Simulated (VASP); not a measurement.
# Zn2SnN2 (I4/mmm) in VASP: single point with PBE

Aim: the single point of Zn2SnN2 with PBE.

Everything below comes from runs of VASP 6.6.1. Logs are shortened: lines on timing, memory, paths and dates and some standing lists are left out, and cuts for length are marked.

### Step 1. The cell of the first run

It takes space group I4/mmm (No. 139, tetragonal). Conventional cell: a = 3.790 Å, b = 3.790 Å, c = 10.129 Å, α = 90.00°, β = 90.00°, γ = 90.00°. Within 3.0 Å of Zn (site symmetry -4m2) lie 4 N at 2.28 Å and 4 Zn at 2.68 Å. Sn (site symmetry 4/mmm) has 10 N at 2.96 to 3.80 Å and 8 Zn at 3.16 Å and 4 Sn at 3.79 Å within 3.9 Å. Within 3.0 Å of N (site symmetry 4mm) lie 4 Zn at 2.28 Å and 1 N at 2.53 Å and 4 Sn at 2.96 Å.

### Step 2. Single point, PBE

Input file INCAR:

```
  ALGO = Normal
  EDIFF = 1E-6
  ENCUT = 520
  GGA = PE
  ISIF = 2
  ISMEAR = 0
  LASPH = T
  LCHARG = T
  LELF = T
  LREAL = F
  LVHAR = T
  LWAVE = F
  NBANDS = 32
  NELM = 100
  PREC = Accurate
  SIGMA = 0.1
```

Input file KPOINTS:

```
k-points
0
Gamma
  6 6 6
```

Input file POSCAR:

```
Zn2SnN2
1.0
   -1.8951336900      1.8951336900      5.0642573300
    1.8951336900     -1.8951336900      5.0642573300
    1.8951336900      1.8951336900     -5.0642573300
Zn Sn N
2 1 2
Direct
    0.7500000000      0.2500000000      0.5000000000
    0.2500000000      0.7500000000      0.5000000000
    0.0000000000      0.0000000000      0.0000000000
    0.3750000000      0.3750000000      0.0000000000
    0.6250000000      0.6250000000      0.0000000000
```

Potentials or basis: VASP PAW PBE potentials, release 64 (Zn, Sn_d, N).

Started as:

```bash
> cat potpaw_PBE.64/Zn/POTCAR potpaw_PBE.64/Sn_d/POTCAR potpaw_PBE.64/N/POTCAR > POTCAR
> mpirun -np 1 vasp_std > vasp.out
```

OUTCAR:

```text
EDIFF = 1E-6
   ENCUT = 520
   GGA = PE
   ISIF = 2
   ISMEAR = 0
   LASPH = T
   LREAL = F
   NELM = 100
   PREC = Accurate

 ion  position               nearest neighbor table
   1  0.750  0.250  0.500-   4 2.28   5 2.28   4 2.28   5 2.28   2 2.68   2 2.68   2 2.68   2 2.68
                             3 3.16   3 3.16   3 3.16   3 3.16
   2  0.250  0.750  0.500-   4 2.28   5 2.28   4 2.28   5 2.28   1 2.68   1 2.68   1 2.68   1 2.68
                             3 3.16   3 3.16   3 3.16   3 3.16
   3  0.000  0.000  0.000-   1 3.16   2 3.16   1 3.16   2 3.16   1 3.16   2 3.16   1 3.16   2 3.16

   4  0.375  0.375  0.000-   1 2.28   2 2.28   2 2.28   1 2.28
   5  0.625  0.625  0.000-   2 2.28   1 2.28   1 2.28   2 2.28

  LATTYP: Found a body centered tetragonal cell.
 ALAT       =     3.7902673800
 C/A-ratio  =     2.6722427852

  Lattice vectors:

 A1 = (  -1.8951336900,   1.8951336900,   5.0642573300)
 A2 = (   1.8951336900,  -1.8951336900,   5.0642573300)
 A3 = (   1.8951336900,   1.8951336900,  -5.0642573300)

Analysis of symmetry for initial positions (statically):
=====================================================================
 Subroutine PRICEL returns:
 Original cell was already a primitive cell.

 Routine SETGRP: Setting up the symmetry group for a
 body centered tetragonal supercell.

 Subroutine GETGRP returns: Found 16 space group operations
 (whereof 16 operations were pure point group operations)
 out of a pool of 16 trial point group operations.

The static configuration has the point symmetry D_4h.

Analysis of symmetry for dynamics (positions and initial velocities):
=====================================================================
 Subroutine PRICEL returns:
 Original cell was already a primitive cell.

 Routine SETGRP: Setting up the symmetry group for a
 body centered tetragonal supercell.

 Subroutine GETGRP returns: Found 16 space group operations
 (whereof 16 operations were pure point group operations)
 out of a pool of 16 trial point group operations.

The dynamic configuration has the point symmetry D_4h.

 Subroutine INISYM returns: Found 16 space group operations
 (whereof 16 operations are pure point group operations),
 and found     1 'primitive' translations

----------------------------------------------------------------------------------------

                                     Primitive cell

  volume of cell :      72.7538

  direct lattice vectors                    reciprocal lattice vectors
    -1.895133690  1.895133690  5.064257330     0.000000000  0.263833630  0.098731160
     1.895133690 -1.895133690  5.064257330     0.263833630  0.000000000  0.098731160
     1.895133690  1.895133690 -5.064257330     0.263833630  0.263833630  0.000000000

  length of vectors
     5.729726495  5.729726495  5.729726495     0.281702016  0.281702016  0.373117097

  position of ions in fractional coordinates (direct lattice)
     0.750000000  0.250000000  0.500000000
     0.250000000  0.750000000  0.500000000
     0.000000000  0.000000000  0.000000000
     0.375000000  0.375000000  0.000000000
     0.625000000  0.625000000  0.000000000

  ion indices of the primitive-cell ions
   primitive index   ion index
                 1           1
                 2           2
                 3           3
                 4           4
                 5           5

----------------------------------------------------------------------------------------

 KPOINTS: k-points

Automatic generation of k-mesh.
 Grid dimensions read from file:
 generate k-points for:    6    6    6

 Generating k-lattice:

  Cartesian coordinates                     Fractional coordinates (reciprocal lattice)
     0.000000000  0.043972272  0.016455193     0.166666667  0.000000000 -0.000000000
     0.043972272  0.000000000  0.016455193     0.000000000  0.166666667 -0.000000000
     0.043972272  0.043972272  0.000000000     0.000000000  0.000000000  0.166666667

  Length of vectors
     0.046950336  0.046950336  0.062186183

  Shift w.r.t. Gamma in fractional coordinates (k-lattice)
     0.000000000  0.000000000  0.000000000

 Subroutine IBZKPT returns following result:
 ===========================================

 Found     30 irreducible k-points:

 Following reciprocal coordinates:
            Coordinates               Weight
  0.000000  0.000000  0.000000      1.000000
  0.166667  0.000000 -0.000000      8.000000
  0.333333  0.000000 -0.000000      8.000000
  0.500000  0.000000  0.000000      4.000000
  0.166667  0.166667  0.000000      8.000000
  0.333333  0.166667  0.000000     16.000000
[... 16 lines left out ...]
 -0.333333 -0.333333  0.166667      8.000000
 -0.166667 -0.333333  0.166667      8.000000
 [... further k-points ...]
   k-points           NKPTS =     30   k-points in BZ     NKDIM =     30   number of bands    NBANDS=     32
   number of dos      NEDOS =    301   number of ions     NIONS =      5
   total plane-waves  NPLWV = 110592
   dimension x,y,z NGX =    48 NGY =   48 NGZ =   48
   dimension x,y,z NGXF=    96 NGYF=   96 NGZF=   96
   ions per type =               2   1   2
   NGX,Y,Z   is equivalent  to a cutoff of  13.93, 13.93, 13.93 a.u.
   NGXF,Y,Z  is equivalent  to a cutoff of  27.85, 27.85, 27.85 a.u.
 SYSTEM =  unknown system
   PREC   = accura    normal or accurate (medium, high low for compatibility)
   ISTART =      0    job   : 0-new  1-cont  2-samecut
   ICHARG =      2    charge: 1-file 2-atom 10-const
   ISPIN  =      1    spin polarized calculation?
   LNONCOLLINEAR =      F non collinear calculations
   LSORBIT =      F    spin-orbit coupling
   LASPH  =      T    aspherical Exc in radial PAW
   ENCUT  =  520.0 eV  38.22 Ry    6.18 a.u.  10.65 10.65 10.65*2*pi/ulx,y,z
   NELM   =    100;   NELMIN=  2; NELMDL= -5     # of ELM steps
   EDIFF  = 0.1E-05   stopping-criterion for ELM
   LREAL  =      F    real-space projection
   EDIFFG = 0.1E-04   stopping-criterion for IOM
   NSW    =      0    number of steps for IOM
   IBRION =     -1    ionic relax: 0-MD 1-quasi-New 2-CG
   NFREE  =      0    steps in history (QN), initial steepest desc. (CG)
   ISIF   =      2    stress and relaxation
   ISYM   =      2    0-nonsym 1-usesym 2-fastsym
   POTIM  = 0.5000    time-step for ionic-motion
   TEBEG  =    0.0;   TEEND  =   0.0 temperature during run
   PSTRESS=    0.0 pullay stress
   NELECT =      48.0000    total number of electrons
   NUPDOWN=      -1.0000    fix difference up-down
   EMIN   =  10.00;   EMAX   =-10.00  energy-range for DOS
   EFERMI =   0.00;   METHOD = LEGACY
   ISMEAR =     0;   SIGMA  =   0.10  broadening in eV -4-tet -1-fermi 0-gaus
   EFERMI_NEDOS =   21; number of points for ismear=-14 and -15
   IALGO  =     38    algorithm
   IMIX   =      4    mixing-type and parameters
     AMIX     =   0.40;   BMIX     =  1.00
     AMIX_MAG =   1.60;   BMIX_MAG =  1.00
  volume/ion in A,a.u.               =      14.55        98.19
  Fermi-wavevector in a.u.,A,eV,Ry     =   1.425181  2.693202 27.635358  2.031141
  Thomas-Fermi vector in A             =   2.545593
   LORBIT       =      0    0 simple, 1 ext, 2 COOP (PROOUT), +10 PAW based schemes
   GGA     = PE    functional components
   LHFCALC =     F    Hartree Fock is set to
   AEXX    =    0.0000 exact exchange contribution
   IVDW    =     0    specifies the selected vdW correction
   LEPSILON=     F    determine dielectric tensor
   LRPA    =     F    only Hartree local field effects (RPA)
 non-spin polarized calculation
 Gauss-broadening in eV      SIGMA  =   0.10
  energy-cutoff  :      520.00
  volume of cell :       72.75
 maximum number of plane-waves:      1968
 NGX is ok and might be reduce to    48
   NGX = 21   NGY = 21   NGZ = 21

 number of electron      47.9999999 magnetization

 Free energy of the ion-electron system (eV)
  ---------------------------------------------------
  ext. energy  EPLUGINS =         0.00000000
  ---------------------------------------------------
  free energy    TOTEN  =       -18.89875716 eV

  energy without entropy =      -18.89347054  energy(sigma->0) =      -18.89611385

 E-fermi :   5.0132     XC(G=0): -11.1819

 val. band max:        5.0005046046   @ k =  -0.1667   0.1667   0.1667
 cond. band min:       5.0231284879   @ k =  -0.3333  -0.3333   0.3333
 fundamental gap:      0.0226238833
 Fermi energy:         5.0131965279

 k-point     1 :       0.0000    0.0000    0.0000
  band No.  band energies     occupation
      1     -16.8873      2.00000
      2     -16.8793      2.00000
      3     -16.8579      2.00000
      4     -16.8579      2.00000
      5     -16.8040      2.00000
      6      -9.6027      2.00000
[... 24 lines left out ...]
     31      11.7129      0.00000
     32      11.7129      0.00000

 k-point     2 :       0.1667    0.0000   -0.0000
  band No.  band energies     occupation
      1     -16.8855      2.00000
      2     -16.8700      2.00000
      3     -16.8626      2.00000
      4     -16.8575      2.00000
      5     -16.8074      2.00000
      6      -9.4318      2.00000
[... 24 lines left out ...]
     31      11.6970      0.00000
     32      11.9818      0.00000

 k-point     3 :       0.3333    0.0000   -0.0000
  band No.  band energies     occupation
      1     -16.8838      2.00000
      2     -16.8719      2.00000
      3     -16.8565      2.00000
      4     -16.8493      2.00000
      5     -16.8140      2.00000
      6      -9.0161      2.00000
[... 24 lines left out ...]
     31      12.3711      0.00000
     32      12.6835      0.00000

 k-point     4 :       0.5000    0.0000    0.0000
  band No.  band energies     occupation
      1     -16.8831      2.00000
      2     -16.8766      2.00000
      3     -16.8560      2.00000
      4     -16.8388      2.00000
      5     -16.8173      2.00000
      6      -8.7294      2.00000
[... 654 lines left out ...]
     31      11.9296      0.00000
     32      12.3125      0.00000

 k-point    23 :      -0.3333   -0.3333    0.1667
  band No.  band energies     occupation
      1     -16.8807      2.00000
      2     -16.8634      2.00000
      3     -16.8626      2.00000
      4     -16.8613      2.00000
      5     -16.8112      2.00000
      6      -8.9946      2.00000
[... 24 lines left out ...]
     31      12.2250      0.00000
     32      12.3261      0.00000

 k-point    24 :      -0.1667   -0.3333    0.1667
  band No.  band energies     occupation
      1     -16.8852      2.00000
      2     -16.8701      2.00000
      3     -16.8626      2.00000
      4     -16.8574      2.00000
      5     -16.8073      2.00000
      6      -9.2575      2.00000
[... 24 lines left out ...]
     31      11.5245      0.00000
     32      12.0733      0.00000

 [... further k-points ...]
[... 5 lines left out ...]
  --------------------------------------------------------------------------------------
  -------------------------------------------------------------------------------------
  Total       -5.1194356     -5.1194356      0.2437639      0.0000000      0.0000000     -0.0000000
  in kB     -112.7397864   -112.7397864      5.3681478      0.0000000      0.0000000     -0.0000000
  external PRESSURE =     -73.3704750 kB  Pullay stress =       0.0000000 kB

 VOLUME and BASIS-vectors are now :
 -----------------------------------------------------------------------------
  energy-cutoff  :      520.00
  volume of cell :       72.75
      direct lattice vectors                 reciprocal lattice vectors
    -1.895133690  1.895133690  5.064257330     0.000000000  0.263833630  0.098731160
     1.895133690 -1.895133690  5.064257330     0.263833630  0.000000000  0.098731160
     1.895133690  1.895133690 -5.064257330     0.263833630  0.263833630  0.000000000

 POSITION                                       TOTAL-FORCE (eV/Angst)
 -----------------------------------------------------------------------------------
     -0.00000      1.89513      2.53213        -0.000000     -0.000000      0.000000
      1.89513     -0.00000      2.53213        -0.000000     -0.000000      0.000000
      0.00000      0.00000      0.00000        -0.000000     -0.000000      0.000000
      0.00000      0.00000      3.79819         0.000000      0.000000     -1.507556
      0.00000      0.00000      6.33032         0.000000      0.000000      1.507556
 -----------------------------------------------------------------------------------
    total drift:                                0.000000     -0.000000      0.000000

  FREE ENERGIE OF THE ION-ELECTRON SYSTEM (eV)
  ---------------------------------------------------
  free  energy   TOTEN  =       -18.8987571624 eV

  energy  without entropy=      -18.8934705409  energy(sigma->0) =      -18.89611385
```

Wall time 5.7 min (1 thread of AMD EPYC 7R13, shared host); peak memory 0.32 GiB.

What came out:

| Property | Result |
| --- | --- |
| Free energy | -18.8988 eV |
| Pressure | -7.3 GPa |
| Largest force | 1.508 eV/Å |
| Band gap on the k mesh | zero (band 24 reaches 5.29 eV, above the bottom of band 25 at 4.85 eV) |

Forces on the atoms (eV/Å):
```
Zn   0.000  0.000  0.000
Zn   0.000  0.000  0.000
Sn   0.000  0.000  0.000
N    0.000  0.000 -1.508
N    0.000  0.000  1.508
```

Caveat: the k points lie up to 0.39 Å⁻¹ apart; spin-orbit coupling is left out, which moves the levels of the heavy elements; forces of over 1 eV/Å act on the atoms, so gaps and moduli don't describe the material at rest.
